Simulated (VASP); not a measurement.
## Zr: electric field gradients with PBE

Zr:

```
Zr
1.0
    -1.79190    1.81000    1.81000
     1.81000   -1.79190    1.81000
     1.81000    1.81000   -1.79190
Zr
1
Direct
  0.00000 0.00000 0.00000
```

This cell differs from its parent crystal: equal xy, yz and zx shear strains of +1 %.

| Quantity | Value |
| --- | --- |
| Program | VASP 6.6.1 |
| Task | electric field gradients |
| Functional | PBE |
| Potentials or basis | VASP PAW PBE potentials, release 64 (Zr_sv) |
| Cutoff | 520 eV |
| k mesh | 14 × 14 × 14 |
| Occupations | fermi-dirac, width 0.08 eV |
| Spin | no spin polarisation |
| Dipole correction | no |
| Further INCAR settings | ALGO = Normal; EDIFF = 1e-08; NBANDS = 12 |

- Pressure: -3.0 GPa
- Band gap on the k mesh: zero (bands 6 and 7 overlap by 1.67 eV)
- Largest electric field gradient by atom: Zr -10.8 V/Å²

Stress tensor (GPa, compression positive):
```
-3.01 -0.31 -0.31
-0.31 -3.01 -0.31
-0.31 -0.31 -3.01
```

Levels at points of the mesh, in eV from the Fermi level:
```csv
k point,band 4,band 5,band 6,band 7,band 8,band 9
"(0.00, 0.00, 0.00)",-26.06,-5.34,1.05,1.05,1.24,3.54
"(0.50, 0.00, 0.00)",-26.07,-2.73,-0.65,1.46,3.56,4.22
"(0.50, 0.50, 0.00)",-26.08,-2.72,-0.61,1.58,3.47,4.11
"(0.50, 0.50, 0.50)",-26.67,-2.45,-2.45,5.36,5.58,5.58
```

Electric field gradients, principal values (V/Å²):
| atom | least | middle | greatest (by size) |
| --- | --- | --- | --- |
| 1 Zr | 5.420 | 5.420 | -10.840 |

Wall time 75 s on 1 thread of Intel(R) Xeon(R) Platinum 8175M CPU @ 2.50GHz (Skylake/Cascade Lake), on a shared host, peak memory 0.2 GiB.

Caveat: the cell differs from its parent crystal (equal xy, yz and zx shear strains of +1 %); the cell stands under tension; without QUAD_EFG the Cq values of the log hold for a quadrupole moment of 1 mb, not for the nuclei.
